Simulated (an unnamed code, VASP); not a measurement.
## CsSnI3 in VASP and in the unnamed code

```
Cs Sn I
1.0
    10.34950    0.00000    0.00000
     0.00000    4.76320    0.00000
     0.00000    0.00000   17.68400
Cs Sn I
4 4 12
Direct
  0.91437 0.75000 0.67050
  0.58563 0.25000 0.17050
  0.41437 0.75000 0.82950
  0.08563 0.25000 0.32950
  0.34146 0.25000 0.56104
  0.15854 0.75000 0.06104
  0.84146 0.25000 0.93896
  0.65854 0.75000 0.43896
  0.53183 0.75000 0.61507
  0.96817 0.25000 0.11507
  0.03183 0.75000 0.88493
  0.46817 0.25000 0.38493
  0.16322 0.75000 0.50031
  0.33678 0.25000 0.00031
  0.66322 0.75000 0.99969
  0.83678 0.25000 0.49969
  0.20179 0.25000 0.71112
  0.29821 0.75000 0.21112
  0.70179 0.25000 0.78888
  0.79821 0.75000 0.28888
```

Alike in both runs: functional PBE; k mesh 3 × 6 × 2; occupations fermi-dirac, width 0.02 eV; no spin polarisation.

The unnamed code relaxed the structure, and its values are those at the end. VASP's run is a single point on that final structure, the one shown.

|  | VASP | unnamed code |
| --- | --- | --- |
| version | VASP 6.6.1 | unnamed code |
| potentials or method | VASP PAW PBE potentials, release 64 (Cs_sv, Sn_d, I) | plane-wave PAW, scalar-relativistic |
| plane-wave cutoff (eV) | 520 | 420 |
| valence electrons in the cell | 176 | 296 |

|  | VASP | unnamed code | unnamed code less VASP |
| --- | --- | --- | --- |
| gap on the k mesh at the Fermi level (eV) | 2.03 | 2.03 | +0.005 |
| pressure (GPa) | 1.0 | 1.0 | -0.01 |
| rms of the force components (eV/Å) | 0.004 | 0.003 | -0.0009 |

VASP's potentials hold 176 valence electrons a cell and the unnamed code's 296, so a difference there can come from the potentials and not from the codes. The unnamed code's warnings: stress scf threshold loose.

Neither program's run includes spin-orbit coupling.

Run times:

|  | VASP | unnamed code |
| --- | --- | --- |
| wall time | not given | 11 min |
| run on | 4 cores (one MPI rank each) | 2 threads |
| processor | Intel Xeon Platinum 8259CL (Skylake/Cascade Lake) | Intel Xeon at 2.5 GHz (Skylake/Cascade Lake) |
| launch command | `mpirun -np 4 vasp_std > vasp.out` | `dft run input.yaml --threads 2 --pin off --max-ram 5120MiB --backend cpu --events-out ev --progress --plain --runs-dir out` |

Each time is that of a single run on a shared host, so it is rough. The unnamed code's time covers its whole relaxation, of 5 steps. The unnamed code was a development build.
